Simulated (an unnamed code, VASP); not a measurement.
# Two plane-wave programs on BiH

```
Bi H
1.0
     4.78267    0.00000    0.00000
     0.00000    3.16500    0.00000
     0.00000    0.00000    4.88315
Bi H
2 2
Direct
  0.75000 0.00000 0.68700
  0.25000 0.00000 0.31300
  0.75000 0.50000 0.18800
  0.25000 0.50000 0.81200
```

Alike in both runs: task relaxation of cell and atoms; functional PBE; k mesh 4 × 6 × 4; occupations gaussian, width 0.1 eV; no spin polarisation.

|  | VASP | unnamed code |
| --- | --- | --- |
| version | VASP 6.6.1 | unnamed code |
| potentials or method | VASP PAW PBE potentials, release 64 (Bi_d, H), cutoff 600 eV | scalar-relativistic, plane waves, PAW |
| valence electrons in the cell | 32 | 32 |

The unnamed code gave:

* gap on the k mesh at the Fermi level, each at its own relaxed structure (eV): none
* relaxed volume (Å³/atom): 23.40
* relaxed length of the cell vector where the two differ most in proportion (Å): 4.812

Problem. What did VASP give for the same quantities?

Solution. gap on the k mesh at the Fermi level, each at its own relaxed structure (eV): none; relaxed volume (Å³/atom): 22.10; relaxed length of the cell vector where the two differ most in proportion (Å): 3.562.

A gap of «none» marks a metal or a gap that the smearing closes. One of these differences is far larger than is usual between the two programs; its cause wasn't traced.

Spin-orbit coupling is off throughout. Noted on VASP's run: the volume moved by over 15 %.

How long it took:

|  | VASP | unnamed code |
| --- | --- | --- |
| wall time | not given | 28 s |
| run on | 1 core | 1 thread |
| processor | virtual AMD Turin | AMD EPYC 9B45 (Zen 5) |
| launch command | `mpirun -np 1 vasp_std > vasp.out` | `dft run input.yaml --threads 1 --pin off --max-ram 2560MiB --backend cpu --events-out ev --progress --plain --runs-dir out` |

Each time is that of a single run on a shared host, so it is rough. The unnamed code's time covers its whole relaxation, of 26 steps. The unnamed code was a development build.
